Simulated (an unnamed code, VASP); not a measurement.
# Two plane-wave programs on SnPd3

```
Pd Sn
1.0
     5.62857    0.00000    0.00000
    -2.81428    4.87448    0.00000
     0.00000    0.00000   18.59570
Pd Sn
9 3
Direct
  0.49972 0.50028 0.37985
  0.49972 0.99945 0.37985
  0.00055 0.50028 0.37985
  0.16667 0.83333 0.50000
  0.16667 0.33333 0.50000
  0.66667 0.83333 0.50000
  0.83361 0.16639 0.62015
  0.83361 0.66722 0.62015
  0.33278 0.16639 0.62015
  0.00000 0.00000 0.37622
  0.66667 0.33333 0.50000
  0.33333 0.66667 0.62378
```

Alike in both runs: functional PBEsol; k mesh 9 × 9 × 1; occupations methfessel-paxton of order 1, width 0.1 eV; no spin polarisation.

The unnamed code relaxed the structure, and its values are those at the end. VASP's run is a single point on that final structure, the one shown.

```csv
,VASP,unnamed code
version,VASP 6.6.1,unnamed code
potentials or method,"VASP PAW PBE potentials, release 64 (Pd, Sn_d)","scalar-relativistic, plane waves, PAW"
plane-wave cutoff (eV),400,420
valence electrons in the cell,132,204
```

|  | VASP | unnamed code | unnamed code less VASP |
| --- | --- | --- | --- |
| gap on the k mesh at the Fermi level (eV) | none | none | - |
| rms of the force components (eV/Å) | 0.004 | 0.001 | -0.0039 |

VASP's potentials were made for PBE, not for PBEsol, and the unnamed code warns of the same on its side. A gap of «none» marks a metal or a gap that the smearing closes. VASP's potentials hold 132 valence electrons a cell and the unnamed code's 204, so a difference there can come from the potentials and not from the codes. The unnamed code's warnings: structure snapped to symmetry, xc potential rough in thin density.

Cost of the runs:

|  | unnamed code | VASP |
| --- | --- | --- |
| wall time | 157 s | not given |
| run on | 4 threads | 1 core |
| processor | Arm Neoverse V1 | virtual AMD Turin |
| launch command | `dft run input.yaml --threads 4 --pin off --max-ram 12288MiB --backend cpu --events-out ev --progress --plain --runs-dir out` | `mpirun -np 1 vasp_std > vasp.out` |

Each run was timed once on a host shared with other jobs, which can slow it. The unnamed code's time covers its whole relaxation, of 4 steps. The unnamed code was a development build.
